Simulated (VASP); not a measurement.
Crystal: InP.

```
CELL_PARAMETERS angstrom
0.00000 2.95198 2.95198
2.95198 0.00000 2.95198
2.95198 2.95198 0.00000
ATOMIC_POSITIONS crystal
In 0.00000 0.00000 0.00000
P 0.25000 0.25000 0.25000
```

Base run:

```yaml
Program: VASP 6.6.1
Functional: LDA
Potentials_or_basis: VASP PAW LDA potentials, release 64 (In_d, P)
Cutoff: 500 eV
k_mesh: 7 × 7 × 7
Occupations: gaussian, width 0.01 eV
Spin: no spin polarisation
```

Its results: band gap on the k mesh 0.39 eV; pressure -2.6 GPa.

Q: The run is repeated on the same cell with these changes: functional from LDA to r2SCAN; potentials or basis from VASP PAW LDA potentials, release 64 (In_d, P) to VASP PAW PBE potentials, release 64 (In_d, P); cutoff from 500 eV to 550 eV. What comes out?

A: Band gap on the k mesh 1.04 eV; pressure 0.0 GPa.

Caveats: spin-orbit coupling is left out, which moves the levels of the heavy elements; semilocal functionals underestimate gaps, and a narrow one can read as zero (at least some runs); the PAW data sets were made with another functional, which shifts forces and pressure a little (at least some runs).

Wall time of the runs with 2 atoms in the input: LDA single point, 8.2 s; r2SCAN single point, 44 s. They ran on one MPI rank of Intel Xeon 8481C. Launch command: `mpirun -np 1 vasp_std > vasp.out`. The times give a sense of scale, and aren't a controlled comparison. The hosts were shared, so the times are rough.
